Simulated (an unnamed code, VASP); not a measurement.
**One calculation of Ni, two programs**

Contents of INCAR:

```
SYSTEM = Ni
  PREC = Accurate
  ENCUT = 520
  EDIFF = 1E-7
  ISMEAR = -1
  SIGMA = 0.05
  LREAL = .FALSE.
  LASPH = .TRUE.
  NELM = 150
  ALGO = Normal
  ISIF = 2
  LWAVE = .FALSE.
  LCHARG = .TRUE.
  ISPIN = 2
  MAGMOM = 1 1 1 1
  LORBIT = 11
  LMAXMIX = 4
  LDIPOL = .TRUE.
  IDIPOL = 3
  DIPOL = 0.5 0.5 0.500
  GGA = PE
  LELF = .TRUE.
  LVHAR = .TRUE.
  LVACPOTAV = .TRUE.
  NBANDS = 32
```

File KPOINTS:

```
Automatic mesh
0
G
  15 10 1
  0 0 0
```

POSCAR

```
Ni
1.0
    2.4880369258      0.0000000000      0.0000000000
    0.0000000000      3.5186155641      0.0000000000
    0.0000000000      0.0000000000     10.5236000000
Ni
4
Direct
    0.2500000000      0.2500000000      0.3325859843
    0.7500000000      0.7500000000      0.4372010976
    0.2500000000      0.2500000000      0.5627991799
    0.7500000000      0.7500000000      0.6674140157
```

Input for the unnamed code:

```yaml
crystal:
  lattice:
    - [2.4880369258, 0.0, 0.0]
    - [0.0, 3.5186155641, 0.0]
    - [0.0, 0.0, 10.5236]
  atoms:
    - { symbol: Ni, position: [0.25, 0.25, 0.3325859843], spin: 1.0 }
    - { symbol: Ni, position: [0.75, 0.75, 0.4372010976], spin: 1.0 }
    - { symbol: Ni, position: [0.25, 0.25, 0.5627991799], spin: 1.0 }
    - { symbol: Ni, position: [0.75, 0.75, 0.6674140157], spin: 1.0 }
magnetization:
  spin_polarized: true
kpoints:
  mp_grid: { grid: [15, 10, 1] }
scf:
  occupations: { method: fermi_dirac, width: 0.05 }
hamiltonian:
  xc: pbe
  pseudopotentials: { kind: all_electron, lapw: { basis_error: 0.001 } }
output:
  forces: true
  stress: true
  eigenvalues: true
efield:
  axis: 3
  amplitude: 0
  dipole_correction: true
```

Alike in both runs: task single point; functional PBE; k mesh 15 × 10 × 1; occupations fermi-dirac, width 0.05 eV; collinear spin.

```csv
,VASP,unnamed code
version,VASP 6.6.1,unnamed code
potentials or method,"VASP PAW PBE potentials, release 64 (Ni), cutoff 520 eV","all-electron LAPW, scalar-relativistic"
```

The unnamed code gave:

| Quantity | Value |
| --- | --- |
| rms of the force components (eV/Å) | 0.002 |
| net moment per atom (μB) | 0.72 |
| size of the moment on the site where the two differ most (μB) | 0.71 |

Question: Estimate VASP's values.

Answer: rms of the force components (eV/Å): 0.003; net moment per atom (μB): 0.71; size of the moment on the site where the two differ most (μB): 0.68.

Site moments also hang on the region over which each program counts them. Atom by atom the forces differ by 0.002 eV/Å (rms over components). The unnamed code ran all-electron here, and VASP with PAW potentials. The unnamed code's warnings: vacuum density over bound.

Run times:

- unnamed code: 114 s of wall time on 2 threads of an Intel Xeon Platinum 8488C (Sapphire Rapids), started by `dft run input.yaml --threads 2 --pin off --max-ram 6144MiB --backend cpu --events-out ev --progress --plain --runs-dir out`.

Each run was timed once on a shared host, so it is rough. A time includes anything else that the run computed. The unnamed code was a development build.
